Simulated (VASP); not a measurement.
The system is KOs3.

```xyz
8
Lattice="6.0687 0.0000 0.0000 -3.0343 5.2556 0.0000 0.0000 0.0000 4.8711" Properties=species:S:1:pos:R:3 pbc="T T T"
K     0.0000    3.5038    1.2178
K     3.0343    1.7519    3.6533
Os    3.0343    3.5003    1.2178
Os   -1.5141    4.3779    3.6533
Os    1.5202    0.8777    1.2178
Os    0.0000    1.7554    3.6533
Os    4.5485    0.8777    1.2178
Os    1.5141    4.3779    3.6533
```

```yaml
Program: VASP 6.6.1
Task: relaxation of cell and atoms
Functional: PBE
Potentials_or_basis: VASP PAW PBE potentials, release 64 (K_sv, Os)
Cutoff: 600 eV
k_mesh: 3 × 3 × 4
Occupations: gaussian, width 0.1 eV
Spin: no spin polarisation
```

At the start: pressure -17.9 GPa; volume 19.42 Å³/atom.

Task: Where does the relaxation end?

Result: Over 36 steps the energy falls by 697.8 meV/atom and the volume is 26.95 Å³/atom (+38.8 %); space group P6_3/mmc (No. 194, to 0.1 Å) before and after.

Step by step:
```
step  energy change (eV)  largest force (eV/Å)  pressure (GPa)  volume (Å³)
   1              0.0000                0.8087          -17.89       155.36
   2              1.4741                0.6887           50.92       111.50
   3             -1.4670                0.6631           -0.34       134.46
   4             -1.4701                0.6474            0.54       133.78
   5             -1.4702                0.6373            1.08       133.37
   6             -1.6519                0.6001            1.92       133.36
   7             -1.9637                0.5638            7.92       133.00
   8             -0.3364                2.1396           41.11       130.79
   9             -2.0220                0.4865           10.59       132.86
  10             -2.0215                0.2395           15.63       132.51
  11             -2.0489                0.2381           15.71       132.81
  12             -2.1259                0.2156           16.01       133.74
  13             -2.2439                0.0763           16.97       135.56
  14             -2.2871                0.3462           20.40       139.13
  15             -2.5923                0.1158           17.27       142.69
  16             -3.3207                0.6498            9.83       153.69
  17             -4.2942                1.6108            0.29       177.12
  18             -4.8004                2.0938           -6.94       229.90
  19             -4.8292                1.8096           -4.36       205.52
  20             -5.1248                1.3591           -2.53       212.03
  21             -5.3533                0.4857            0.33       220.83
  22             -5.3672                0.0391            1.69       224.55
  23             -5.3692                0.1231            1.28       223.46
  24             -5.4549                0.0107            0.60       227.88
  25             -5.4855                0.2354           -0.01       233.34
  26             -5.4862                0.2030            0.03       232.68
  27             -5.5005                0.0352           -0.49       231.96
  28             -5.5118                0.4417           -2.00       229.76
  29             -5.5132                0.3218           -1.61       230.33
  30             -5.5202                0.3042           -1.55       229.55
  31             -5.5389                0.2511           -1.29       227.20
  32             -5.5666                0.1320           -0.75       222.53
  33             -5.5789                0.1682            0.61       213.28
  34             -5.5817                0.0700            0.15       216.13
  35             -5.5818                0.0790            0.20       215.85
  36             -5.5822                0.0282            0.04       215.57
```

Final structure:
```
K Os
1.0
     7.57614    0.00000    0.00000
    -3.78807    6.56113    0.00000
     0.00000    0.00000    4.33669
K Os
2 6
Direct
  0.33333 0.66667 0.25000
  0.66667 0.33333 0.75000
  0.88998 0.77996 0.25000
  0.11002 0.88998 0.75000
  0.22004 0.11002 0.25000
  0.11002 0.22004 0.75000
  0.88998 0.11002 0.25000
  0.77996 0.88998 0.75000
```

Caveat: the k points lie up to 0.36 Å⁻¹ apart in the final cell; the volume moved by over 15 % at a fixed basis, so the end points are rough.

Timing: the PBE cell relaxation behind this (8 atoms in its input) took 36 min (wall time) on one MPI rank of Intel Xeon 6975P-C (Granite Rapids). The command was `mpirun -np 1 vasp_std > vasp.out`. The host was shared with other jobs.
